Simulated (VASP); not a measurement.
# Ga (I4_1/amd) in VASP: a series of runs

The runs below take Ga through single point, with PBEsol, r2SCAN.

All numbers are computed with VASP 6.6.1; they aren't measurements. Logs are shortened: lines on timing, memory, paths and dates and some standing lists are left out, and cuts for length are marked.

## (1) The cell of the first run

It takes space group I4_1/amd (No. 141, tetragonal). The conventional cell has a = 5.093 Å, b = 5.093 Å, c = 2.780 Å, α = 90.00°, β = 90.00°, γ = 90.00°. Within 3.5 Å of Ga (site symmetry -4m2) lie 10 Ga at 2.64 to 3.29 Å.

## (2) Single point, PBEsol

File INCAR:

```
  PREC = Accurate
  ENCUT = 520
  EDIFF = 1E-6
  ISMEAR = 0
  SIGMA = 0.1
  LREAL = F
  LASPH = T
  NELM = 60
  ALGO = Normal
  ISIF = 2
  LWAVE = F
  LCHARG = F
  GGA = PS
  NBANDS = 20
```

File KPOINTS:

```
Automatic mesh
0
Gamma
  8 8 8
```

File POSCAR:

```
Ga
1.0
   -2.5464365500      2.5464365500      1.3900703200
    2.5464365500     -2.5464365500      1.3900703200
    2.5464365500      2.5464365500     -1.3900703200
Ga
2
Direct
    0.0000000000      0.0000000000      0.0000000000
    0.7500000000      0.2500000000      0.5000000000
```

Potentials or basis: VASP PAW PBE potentials, release 64 (Ga_d).

The run is started by

```sh
$ cat potpaw_PBE.64/Ga_d/POTCAR > POTCAR
$ mpirun -np 1 vasp_std > vasp.out
```

OUTCAR:

```text
PREC = Accurate
   ENCUT = 520
   EDIFF = 1E-6
   ISMEAR = 0
   LREAL = F
   LASPH = T
   NELM = 60
   ISIF = 2
   GGA = PS

 ion  position               nearest neighbor table
   1  0.000  0.000  0.000-   2 2.64   2 2.64   2 2.64   2 2.64
   2  0.750  0.250  0.500-   1 2.64   1 2.64   1 2.64   1 2.64

  LATTYP: Found a body centered tetragonal cell.
 ALAT       =     5.0928731000
 C/A-ratio  =     0.5458884573

  Lattice vectors:

 A1 = (  -2.5464365500,   2.5464365500,   1.3900703200)
 A2 = (   2.5464365500,  -2.5464365500,   1.3900703200)
 A3 = (   2.5464365500,   2.5464365500,  -1.3900703200)

Analysis of symmetry for initial positions (statically):
=====================================================================
 Subroutine PRICEL returns:
 Original cell was already a primitive cell.

 Routine SETGRP: Setting up the symmetry group for a
 body centered tetragonal supercell.

 Subroutine GETGRP returns: Found 16 space group operations
 (whereof  8 operations were pure point group operations)
 out of a pool of 16 trial point group operations.

The static configuration has the point symmetry D_2d.
 The point group associated with its full space group is D_4h.

Analysis of symmetry for dynamics (positions and initial velocities):
=====================================================================
 Subroutine PRICEL returns:
 Original cell was already a primitive cell.

 Routine SETGRP: Setting up the symmetry group for a
 body centered tetragonal supercell.

 Subroutine GETGRP returns: Found 16 space group operations
 (whereof  8 operations were pure point group operations)
 out of a pool of 16 trial point group operations.

The dynamic configuration has the point symmetry D_2d.
 The point group associated with its full space group is D_4h.

 Subroutine INISYM returns: Found 16 space group operations
 (whereof  8 operations are pure point group operations),
 and found     1 'primitive' translations

----------------------------------------------------------------------------------------

                                     Primitive cell

  volume of cell :      36.0547

  direct lattice vectors                    reciprocal lattice vectors
    -2.546436550  2.546436550  1.390070320     0.000000000  0.196352821  0.359694033
     2.546436550 -2.546436550  1.390070320     0.196352821  0.000000000  0.359694033
     2.546436550  2.546436550 -1.390070320     0.196352821  0.196352821  0.000000000

  length of vectors
     3.860177936  3.860177936  3.860177936     0.409797789  0.409797789  0.277684822

  position of ions in fractional coordinates (direct lattice)
     0.000000000  0.000000000  0.000000000
     0.750000000  0.250000000  0.500000000

  ion indices of the primitive-cell ions
   primitive index   ion index
                 1           1
                 2           2

----------------------------------------------------------------------------------------

 KPOINTS: Automatic mesh

Automatic generation of k-mesh.
 Grid dimensions read from file:
 generate k-points for:    8    8    8

 Generating k-lattice:

  Cartesian coordinates                     Fractional coordinates (reciprocal lattice)
     0.000000000  0.024544103  0.044961754     0.125000000  0.000000000  0.000000000
     0.024544103  0.000000000  0.044961754     0.000000000  0.125000000  0.000000000
     0.024544103  0.024544103  0.000000000     0.000000000  0.000000000  0.125000000

  Length of vectors
     0.051224724  0.051224724  0.034710603

  Shift w.r.t. Gamma in fractional coordinates (k-lattice)
     0.000000000  0.000000000  0.000000000

 Subroutine IBZKPT returns following result:
 ===========================================

 Found     59 irreducible k-points:

 Following reciprocal coordinates:
            Coordinates               Weight
  0.000000  0.000000  0.000000      1.000000
  0.125000  0.000000 -0.000000      8.000000
  0.250000  0.000000 -0.000000      8.000000
  0.375000  0.000000 -0.000000      8.000000
  0.500000  0.000000 -0.000000      4.000000
  0.125000  0.125000 -0.000000      8.000000
[... 16 lines left out ...]
  0.250000  0.125000  0.125000     16.000000
  0.375000  0.125000  0.125000      8.000000
 [... further k-points ...]
   k-points           NKPTS =     59   k-points in BZ     NKDIM =     59   number of bands    NBANDS=     20
   number of dos      NEDOS =    301   number of ions     NIONS =      2
   total plane-waves  NPLWV =  27000
   dimension x,y,z NGX =    30 NGY =   30 NGZ =   30
   dimension x,y,z NGXF=    60 NGYF=   60 NGZF=   60
   ions per type =               2
   NGX,Y,Z   is equivalent  to a cutoff of  12.92, 12.92, 12.92 a.u.
   NGXF,Y,Z  is equivalent  to a cutoff of  25.84, 25.84, 25.84 a.u.
 SYSTEM =  unknown system
   PREC   = accura    normal or accurate (medium, high low for compatibility)
   ISTART =      0    job   : 0-new  1-cont  2-samecut
   ICHARG =      2    charge: 1-file 2-atom 10-const
   ISPIN  =      1    spin polarized calculation?
   LNONCOLLINEAR =      F non collinear calculations
   LSORBIT =      F    spin-orbit coupling
   LASPH  =      T    aspherical Exc in radial PAW
   ENCUT  =  520.0 eV  38.22 Ry    6.18 a.u.   7.18  7.18  7.18*2*pi/ulx,y,z
   NELM   =     60;   NELMIN=  2; NELMDL= -5     # of ELM steps
   EDIFF  = 0.1E-05   stopping-criterion for ELM
   LREAL  =      F    real-space projection
   EDIFFG = 0.1E-04   stopping-criterion for IOM
   NSW    =      0    number of steps for IOM
   IBRION =     -1    ionic relax: 0-MD 1-quasi-New 2-CG
   NFREE  =      0    steps in history (QN), initial steepest desc. (CG)
   ISIF   =      2    stress and relaxation
   ISYM   =      2    0-nonsym 1-usesym 2-fastsym
   POTIM  = 0.5000    time-step for ionic-motion
   TEBEG  =    0.0;   TEEND  =   0.0 temperature during run
   PSTRESS=    0.0 pullay stress
   NELECT =      26.0000    total number of electrons
   NUPDOWN=      -1.0000    fix difference up-down
   EMIN   =  10.00;   EMAX   =-10.00  energy-range for DOS
   EFERMI =   0.00;   METHOD = LEGACY
   ISMEAR =     0;   SIGMA  =   0.10  broadening in eV -4-tet -1-fermi 0-gaus
   EFERMI_NEDOS =   21; number of points for ismear=-14 and -15
   IALGO  =     38    algorithm
   IMIX   =      4    mixing-type and parameters
     AMIX     =   0.40;   BMIX     =  1.00
     AMIX_MAG =   1.60;   BMIX_MAG =  1.00
  volume/ion in A,a.u.               =      18.03       121.65
  Fermi-wavevector in a.u.,A,eV,Ry     =   1.468064  2.774240 29.323456  2.155213
  Thomas-Fermi vector in A             =   2.583607
   LORBIT       =      0    0 simple, 1 ext, 2 COOP (PROOUT), +10 PAW based schemes
   GGA     = PS    functional components
   LHFCALC =     F    Hartree Fock is set to
   AEXX    =    0.0000 exact exchange contribution
   IVDW    =     0    specifies the selected vdW correction
   LEPSILON=     F    determine dielectric tensor
   LRPA    =     F    only Hartree local field effects (RPA)
 non-spin polarized calculation
 Gauss-broadening in eV      SIGMA  =   0.10
  energy-cutoff  :      520.00
  volume of cell :       36.05
 maximum number of plane-waves:       985
 NGX is ok and might be reduce to    30
   NGX = 15   NGY = 15   NGZ = 15

 number of electron      26.0000026 magnetization

 Free energy of the ion-electron system (eV)
  ---------------------------------------------------
  ext. energy  EPLUGINS =         0.00000000
  ---------------------------------------------------
  free energy    TOTEN  =        -6.58869481 eV

  energy without entropy =       -6.58501116  energy(sigma->0) =       -6.58685298

 E-fermi :   5.7192     XC(G=0): -11.3409

 val. band max:        5.6905547450   @ k =   0.2500   0.1250  -0.0000
 cond. band min:       5.7353202805   @ k =   0.5000   0.0000  -0.0000
 fundamental gap:      0.0447655355
 Fermi energy:         5.7191983135

 k-point     1 :       0.0000    0.0000    0.0000
  band No.  band energies     occupation
      1      -9.4869      2.00000
      2      -9.3916      2.00000
      3      -9.3532      2.00000
      4      -9.3271      2.00000
      5      -9.0542      2.00000
      6      -9.0542      2.00000
[... 12 lines left out ...]
     19      17.2537      0.00000
     20      19.5623      0.00000

 k-point     2 :       0.1250    0.0000   -0.0000
  band No.  band energies     occupation
      1      -9.4740      2.00000
      2      -9.3671      2.00000
      3      -9.3149      2.00000
      4      -9.2696      2.00000
      5      -9.1002      2.00000
      6      -9.0900      2.00000
[... 12 lines left out ...]
     19      15.9129      0.00000
     20      18.2397      0.00000

 k-point     3 :       0.2500    0.0000   -0.0000
  band No.  band energies     occupation
      1      -9.4384      2.00000
      2      -9.3124      2.00000
      3      -9.2644      2.00000
      4      -9.1904      2.00000
      5      -9.1739      2.00000
      6      -9.0879      2.00000
[... 12 lines left out ...]
     19      13.8525      0.00000
     20      16.2709      0.00000

 k-point     4 :       0.3750    0.0000   -0.0000
  band No.  band energies     occupation
      1      -9.4088      2.00000
      2      -9.3054      2.00000
      3      -9.2649      2.00000
      4      -9.2490      2.00000
      5      -9.1827      2.00000
      6      -9.1183      2.00000
[... 12 lines left out ...]
     19      15.4125      0.00000
     20      16.3306      0.00000

 k-point     5 :       0.5000    0.0000   -0.0000
  band No.  band energies     occupation
      1      -9.3941      2.00000
      2      -9.3262      2.00000
      3      -9.3054      2.00000
      4      -9.2550      2.00000
      5      -9.1545      2.00000
      6      -9.1355      2.00000
[... 12 lines left out ...]
     19      16.7462      0.00000
     20      19.9385      0.00000
[... 353 lines left out ...]
      6      -9.1334      2.00000
[... 12 lines left out ...]
     19      19.3037      0.00000
     20      19.3037      0.00000

 k-point    22 :       0.1250    0.1250    0.1250
  band No.  band energies     occupation
      1      -9.4214      2.00000
      2      -9.2875      2.00000
      3      -9.2796      2.00000
      4      -9.2116      2.00000
      5      -9.1596      2.00000
      6      -9.0999      2.00000
[... 12 lines left out ...]
     19      14.8286      0.00000
     20      16.6005      0.00000

 k-point    23 :       0.2500    0.1250    0.1250
  band No.  band energies     occupation
      1      -9.4165      2.00000
      2      -9.3158      2.00000
      3      -9.2579      2.00000
      4      -9.2222      2.00000
      5      -9.1930      2.00000
      6      -9.1056      2.00000
[... 12 lines left out ...]
     19      15.1744      0.00000
     20      17.0425      0.00000

 k-point    24 :       0.3750    0.1250    0.1250
  band No.  band energies     occupation
      1      -9.4155      2.00000
      2      -9.3227      2.00000
      3      -9.3190      2.00000
      4      -9.2060      2.00000
      5      -9.1923      2.00000
      6      -9.0856      2.00000
[... 12 lines left out ...]
     19      15.8703      0.00000
     20      17.6861      0.00000

 [... further k-points ...]
[... 5 lines left out ...]
  --------------------------------------------------------------------------------------
  -------------------------------------------------------------------------------------
  Total        0.7444118      0.7444118     -0.8315009      0.0000000      0.0000000      0.0000000
  in kB       33.0796826     33.0796826    -36.9496943      0.0000000      0.0000000      0.0000000
  external PRESSURE =       9.7365569 kB  Pullay stress =       0.0000000 kB

 VOLUME and BASIS-vectors are now :
 -----------------------------------------------------------------------------
  energy-cutoff  :      520.00
  volume of cell :       36.05
      direct lattice vectors                 reciprocal lattice vectors
    -2.546436550  2.546436550  1.390070320     0.000000000  0.196352821  0.359694033
     2.546436550 -2.546436550  1.390070320     0.196352821  0.000000000  0.359694033
     2.546436550  2.546436550 -1.390070320     0.196352821  0.196352821  0.000000000

 POSITION                                       TOTAL-FORCE (eV/Angst)
 -----------------------------------------------------------------------------------
      0.00000      0.00000      0.00000         0.000000      0.000000     -0.000000
      0.00000      2.54644      0.69504        -0.000000     -0.000000      0.000000
 -----------------------------------------------------------------------------------
    total drift:                                0.000000     -0.000000      0.000000

  FREE ENERGIE OF THE ION-ELECTRON SYSTEM (eV)
  ---------------------------------------------------
  free  energy   TOTEN  =        -6.5886948068 eV

  energy  without entropy=       -6.5850111586  energy(sigma->0) =       -6.58685298
```

It took 58 s on 1 thread of Intel Xeon 8259CL, shared host; peak memory 0.18 GiB.

What came out:

```yaml
Free_energy: -6.5887 eV
Pressure: 1.0 GPa
Band_gap_on_the_k_mesh: zero (bands 13 and 14 overlap by 7.45 eV)
```

Stress tensor (GPa, compression positive):
```
 3.31  0.00  0.00
 0.00  3.31  0.00
 0.00  0.00 -3.69
```

Levels at points of the mesh, in eV from the Fermi level:
```
           k point  band 11  band 12  band 13  band 14  band 15  band 16
(0.00, 0.00, 0.00)   -11.41    -0.40    -0.40    -0.29     4.47    10.54
(0.50, 0.00, 0.00)    -5.28    -4.53     0.02     0.45     0.63     3.97
(0.50, 0.50, 0.00)    -8.45    -8.45     2.89     2.89     4.50     4.50
(0.50, 0.50, 0.50)    -6.02    -6.02    -4.56    -4.56     8.53     8.53
```

Caveat: the stress differs along the axes, from -4 to 3 GPa; the PAW data sets were made with another functional, which shifts forces and pressure a little.

## (3) Single point, PBEsol

This run uses another cell than the first one, of 18.37 Å³/atom.

File INCAR:

```
SYSTEM = Ga
PREC = Accurate
ENCUT = 520
EDIFF = 1E-7
ISMEAR = 0
SIGMA = 0.1
LREAL = .False.
LASPH = .True.
NELM = 80
ALGO = Fast
ISIF = 2
LWAVE = .False.
LCHARG = .False.
GGA = PS
NBANDS = 20
```

File KPOINTS:

```
Automatic mesh
0
Gamma
  18 18 18
  0 0 0
```

File POSCAR:

```
Ga
1.0
   -2.5955962697      2.5955962697      1.3629819028
    2.5955962697     -2.5955962697      1.3629819028
    2.5955962697      2.5955962697     -1.3629819028
Ga
2
Direct
    0.0000000000      0.0000000000      0.0000000000
    0.7500000000      0.2500000000      0.5000000000
```

Potentials or basis: VASP PAW PBE potentials, release 64 (Ga_d).

The run is started by

```sh
$ cat potpaw_PBE.64/Ga_d/POTCAR > POTCAR
$ mpirun -np 1 vasp_std > vasp.out
```

Wall time 16 min (1 thread of Intel Xeon 8259CL, shared host); peak memory 0.39 GiB.

It converged, with:

| Quantity | Value |
| --- | --- |
| Free energy | -6.5882 eV |
| Pressure | 0.1 GPa |
| Band gap on the k mesh | zero (bands 13 and 14 overlap by 7.50 eV) |

Levels at points of the mesh, in eV from the Fermi level:
| k point | band 11 | band 12 | band 13 | band 14 | band 15 | band 16 |
| --- | --- | --- | --- | --- | --- | --- |
| (0.00, 0.00, 0.00) | -11.23 | -0.83 | -0.55 | -0.55 | 4.31 | 9.97 |
| (0.50, 0.00, 0.00) | -4.91 | -4.26 | -0.03 | 0.45 | 0.88 | 4.09 |
| (0.50, 0.50, 0.00) | -8.40 | -8.40 | 2.61 | 2.61 | 4.06 | 4.06 |
| (0.50, 0.50, 0.50) | -6.17 | -6.17 | -4.49 | -4.49 | 9.43 | 9.43 |

Caveat: the PAW data sets were made with another functional, which shifts forces and pressure a little.

[end of part 1 of 2]

The gap in the log of VASP goes by the Fermi energy; the results here count the filled bands.